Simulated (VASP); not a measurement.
Ga2Ge2Se3: single point with PBE

Crystal: Ga2Ge2Se3.

```
Ga Ge Se
1.0
     3.93489    0.00000    0.00000
    -1.96745    3.40772    0.00000
     0.00000    0.00000   13.37885
Ga Ge Se
2 2 3
Direct
  0.33333 0.66667 0.40281
  0.00000 0.00000 0.11067
  0.00000 0.00000 0.73396
  0.33333 0.66667 0.79746
  0.66667 0.33333 0.48268
  0.33333 0.66667 0.22473
  0.66667 0.33333 0.01767
```

| Property | Result |
| --- | --- |
| Program | VASP 6.6.1 |
| Task | single point |
| Functional | PBE |
| Potentials or basis | VASP PAW PBE potentials, release 64 (Ga_d, Ge_d, Se) |
| Cutoff | 520 eV |
| k mesh | 4 × 4 × 1 |
| Occupations | gaussian, width 0.15 eV |
| Spin | no spin polarisation |
| Dipole correction | no |
| Further INCAR settings | ALGO = Normal; EDIFF = 1e-06; NBANDS = 45 |

```
Pressure               : 0.3 GPa
Largest force          : 0.019 eV/Å
Band gap on the k mesh : zero (filled and empty bands touch)
```

Forces in eV/Å, atoms in the order of the input:
```
Ga   0.000  0.000 -0.010
Ga   0.000  0.000  0.019
Ge   0.000  0.000  0.007
Ge   0.000  0.000 -0.013
Se   0.000  0.000  0.010
Se   0.000  0.000  0.000
Se   0.000  0.000 -0.014
```

Stress tensor (GPa, compression positive):
```
0.22 0.00 0.00
0.00 0.22 0.00
0.00 0.00 0.32
```

Levels at points of the mesh, in eV from the Fermi level:
```
           k point  band 33  band 34  band 35  band 36  band 37  band 38  band 39  band 40
(0.00, 0.00, 0.00)    -1.09    -1.09    -0.11     0.01     0.01     0.82     1.67     2.72
(0.50, 0.00, 0.00)    -1.81    -1.68    -1.35    -0.97     0.16     0.90     1.23     2.15
```

Run time: 25 s on 1 thread of AMD EPYC 9R45 96-Core Processor (Zen 5), on a shared host, peak memory 0.25 GiB.

Caveat: the k points lie up to 0.47 Å⁻¹ apart.
